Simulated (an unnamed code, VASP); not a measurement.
MgF2 in VASP and in the unnamed code

POSCAR

```
MgF2
1.0
    3.1049788100      0.0000000000      0.0000000000
   -1.5524894050      2.6889905277      0.0000000000
    0.0000000000      0.0000000000      8.5400506281
Mg F
2 4
Direct
    0.6666666667      0.3333333333      0.1157899924
    0.3333333333      0.6666666667      0.6157899924
    0.0000000000      0.0000000000      0.2244682101
    0.3333333333      0.6666666667      0.0058119076
    0.0000000000      0.0000000000      0.7244682101
    0.6666666667      0.3333333333      0.5058119076
```

Contents of INCAR.step1:

```
PREC = Accurate ; ENCUT = 660
ISMEAR = 0 ; SIGMA = 0.02
LREAL = F ; LASPH = T
NELM = 120 ; NBANDS = 25
GGA = PE ; ALGO = Normal
EDIFF = 1E-5 ; LWAVE = T
LCHARG = F ; GGA_COMPAT = F
```

The input INCAR.step2:

```
PREC = Accurate ; ENCUT = 660
EDIFF = 1E-6 ; ISMEAR = 0
SIGMA = 0.02 ; LREAL = F
LASPH = T ; NELM = 120
ALGO = Normal ; ISIF = 2
LWAVE = F ; LCHARG = T
METAGGA = R2SCAN ; LMIXTAU = T
LELF = T ; LVHAR = T
NBANDS = 25 ; ISTART = 1
GGA_COMPAT = F
```

KPOINTS

```
regular mesh
0
Gamma
  12 12 4
```

Input for the unnamed code:

```yaml
crystal:
  lattice:
    - [3.10497881, 0.0, 0.0]
    - [-1.552489405, 2.6889905277, 0.0]
    - [0.0, 0.0, 8.5400506281]
  atoms:
    - { symbol: Mg, position: [0.6666666667, 0.3333333333, 0.1157899924] }
    - { symbol: Mg, position: [0.3333333333, 0.6666666667, 0.6157899924] }
    - { symbol: F, position: [0.0, 0.0, 0.2244682101] }
    - { symbol: F, position: [0.3333333333, 0.6666666667, 0.0058119076] }
    - { symbol: F, position: [0.0, 0.0, 0.7244682101] }
    - { symbol: F, position: [0.6666666667, 0.3333333333, 0.5058119076] }
basis:
  ecutwfc: 500
kpoints:
  mp_grid: { grid: [12, 12, 4] }
  band_path:
    path:
      - [[0.0, 0.0, 0.0], [0.5, 0.0, 0.0], [0.33333333, 0.33333333, 0.0], [0.0, 0.0, 0.0], [0.0, 0.0, 0.5], [0.5, 0.0, 0.5], [0.33333333, 0.33333333, 0.5], [0.0, 0.0, 0.5]]
      - [[0.5, 0.0, 0.5], [0.5, 0.0, 0.0]]
      - [[0.33333333, 0.33333333, 0.5], [0.33333333, 0.33333333, 0.0]]
    npoints: 14
hamiltonian:
  xc: r2scan
scf:
  occupations: { method: gaussian, width: 0.02 }
  n_extra_bands: 15
output:
  forces: true
  stress: true
  eigenvalues: true
  populations: true
  dos: { projected: true, de: 0.02, nscf_kmesh: { grid: [18, 18, 6] } }
  bader: true
```

Alike in both runs: task single point; functional r2SCAN; k mesh 12 × 12 × 4; occupations gaussian, width 0.02 eV; no spin polarisation.

```csv
,VASP,unnamed code
version,VASP 6.6.1,unnamed code
potentials or method,"VASP PAW PBE potentials, release 64 (Mg, F), cutoff 660 eV","scalar-relativistic, plane waves, PAW"
valence electrons in the cell,32,48
```

The unnamed code gave:

* gap on the k mesh at the Fermi level (eV): 7.63
* least direct gap on the mesh (eV): 7.63
* pressure (GPa): -2.4
* traceless stress, the component that is largest in VASP (GPa): 0.81
* rms of the force components (eV/Å): 0.099

Question: Which values does VASP return?

Answer: gap on the k mesh at the Fermi level (eV): 7.60; least direct gap on the mesh (eV): 7.60; pressure (GPa): -3.7; traceless stress, the component that is largest in VASP (GPa): 0.91; rms of the force components (eV/Å): 0.129.

VASP's potentials were made for PBE, not for r2SCAN. Atom by atom the forces differ by 0.030 eV/Å (rms over components). VASP's potentials hold 32 valence electrons a cell and the unnamed code's 48, so a difference there can come from the potentials and not from the codes.

Time and hardware:

|  | VASP | unnamed code |
| --- | --- | --- |
| wall time | not given | 122 s |
| run on | 1 core | 1 thread |
| processor | Intel Xeon Platinum 8375C (Ice Lake) | Intel Xeon Platinum 8259CL (Skylake/Cascade Lake) |
| launch command | `mpirun -np 1 vasp_std > vasp.out` | `dft run input.yaml --threads 1 --pin off --max-ram 2560MiB --backend cpu --events-out ev --progress --plain --runs-dir out` |

Each run was timed once on a shared host, so it is rough. A time includes anything else that the run computed. The unnamed code was a development build.
